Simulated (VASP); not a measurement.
Set up this calculation in VASP 6.6.1, as the native input.

```yaml
Task: electric field gradients
Functional: r2SCAN
Potentials_or_basis: VASP PAW PBE potentials, release 64 (K_sv, H, F)
Cutoff: 520 eV
k_mesh: 4 × 4 × 4
Occupations: fermi-dirac, width 0.02 eV
Spin: no spin polarisation
Dipole_correction: no
Further_INCAR_settings: LREAL = Auto; ALGO = Normal; EDIFF = 1e-08; NBANDS = 54
```

KH3F4:

```
CELL_PARAMETERS angstrom
3.70161 2.13713 3.81593
-3.70161 2.13713 3.81593
0.00000 -4.27425 3.81593
ATOMIC_POSITIONS crystal
K 0.00000 0.00000 0.00000
K 0.50000 0.50000 0.50000
H 0.44031 0.25000 0.05969
H 0.25000 0.05969 0.44031
H 0.75000 0.94031 0.55969
H 0.94031 0.55969 0.75000
H 0.05969 0.44031 0.25000
H 0.55969 0.75000 0.94031
F 0.75000 0.07339 0.42661
F 0.92661 0.57339 0.25000
F 0.25000 0.92661 0.57339
F 0.57339 0.25000 0.92661
F 0.25000 0.25000 0.25000
F 0.75000 0.75000 0.75000
F 0.42661 0.75000 0.07339
F 0.07339 0.42661 0.75000
```

These files were run (other wordings do the same):

POSCAR

```
KH3F4
1.0
    3.7016096994      2.1371253564      3.8159349770
   -3.7016096994      2.1371253564      3.8159349770
    0.0000000000     -4.2742507128      3.8159349770
K H F
2 6 8
Direct
    0.0000000000      0.0000000000      0.0000000000
    0.5000000000      0.5000000000      0.5000000000
    0.4403082600      0.2500000000      0.0596917400
    0.2500000000      0.0596917400      0.4403082600
    0.7500000000      0.9403082600      0.5596917400
    0.9403082600      0.5596917400      0.7500000000
    0.0596917400      0.4403082600      0.2500000000
    0.5596917400      0.7500000000      0.9403082600
    0.7500000000      0.0733909700      0.4266090300
    0.9266090300      0.5733909700      0.2500000000
    0.2500000000      0.9266090300      0.5733909700
    0.5733909700      0.2500000000      0.9266090300
    0.2500000000      0.2500000000      0.2500000000
    0.7500000000      0.7500000000      0.7500000000
    0.4266090300      0.7500000000      0.0733909700
    0.0733909700      0.4266090300      0.7500000000
```

INCAR.step1

```
PREC = Accurate
ENCUT = 520
ISMEAR = -1
SIGMA = 0.02
LREAL = Auto
LASPH = True
NELM = 100
NBANDS = 54
GGA = PE
ALGO = Normal
EDIFF = 1E-4
LWAVE = True
LCHARG = False
```

INCAR.step2

```
PREC = Accurate
ENCUT = 520
EDIFF = 1E-8
ISMEAR = -1
SIGMA = 0.02
LREAL = Auto
LASPH = True
NELM = 100
ALGO = Normal
ISIF = 2
LWAVE = False
LCHARG = False
METAGGA = R2SCAN
LMIXTAU = True
LEFG = True
NBANDS = 54
ISTART = 1
```

KPOINTS

```
regular mesh
0
Gamma
  4 4 4
```

Potentials or basis: VASP PAW PBE potentials, release 64 (K_sv, H, F).

Run with:

```console
$ cat potpaw_PBE.64/K_sv/POTCAR potpaw_PBE.64/H/POTCAR potpaw_PBE.64/F/POTCAR > POTCAR
$ cp INCAR.step1 INCAR
$ mpirun -np 1 vasp_std > vasp.out
$ cp INCAR.step2 INCAR
$ mpirun -np 1 vasp_std > vasp.out
```

Results of the run:

```yaml
Pressure: 0.0 GPa
Largest_force: 0.021 eV/Å
Band_gap_on_the_k_mesh: 8.52 eV
Largest_electric_field_gradient_by_atom: K +12.7; H +24.8; F +182.6, -65.7 (each value once) V/Å²
```

Caveat: without QUAD_EFG the Cq values of the log hold for a quadrupole moment of 1 mb, not for the nuclei; the PAW data sets were made with another functional, which shifts forces and pressure a little.

Run time: 20 min on 1 thread of Intel Xeon 8259CL, with other jobs on the host, peak memory 0.38 GiB.
